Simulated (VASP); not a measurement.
Here is a VASP 6.6.1 calculation.

File INCAR:

```
SYSTEM = Co
PREC = Accurate
ENCUT = 520
EDIFF = 1E-6
ISMEAR = -1
SIGMA = 0.05
LREAL = .False.
LASPH = .True.
NELM = 150
ALGO = Normal
ISIF = 2
LWAVE = .False.
LCHARG = .False.
ISPIN = 2
MAGMOM = 2 2 2 2
LORBIT = 11
LMAXMIX = 4
GGA = PS
NBANDS = 30
```

Contents of KPOINTS:

```
Automatic mesh
0
Gamma
  12 12 4
  0 0 0
```

File POSCAR:

```
Co
1.0
    2.4254712103      0.0000000000      0.0000000000
   -1.2127356052      2.1005196843      0.0000000000
    0.0000000000      0.0000000000      7.8566678133
Co
4
Direct
    0.6666666667      0.3333333333      0.7500000000
    0.0000000000      0.0000000000      0.5000000000
    0.3333333333      0.6666666667      0.2500000000
    0.0000000000      0.0000000000      0.0000000000
```

Potentials or basis: VASP PAW PBE potentials, release 64 (Co).

Launch:

```sh
$ cat potpaw_PBE.64/Co/POTCAR > POTCAR
$ mpirun -np 1 vasp_std > vasp.out
```

Problem. Predict the net moment.

Solution. 6.20 μB per cell.

Problem. What does it give for the site moments?

Solution. Co +1.56, +1.54 (each value once) μB.

Problem. Estimate the pressure.

Solution. 8.9 GPa.

Caveat: the cell stands under pressure; the PAW data sets were made with another functional, which shifts forces and pressure a little.

Timing: the PBEsol single point behind this (4 atoms in its input) needed 2.7 min of wall time on one MPI rank of Intel Xeon 6975P-C (Granite Rapids). The host was shared with other jobs.
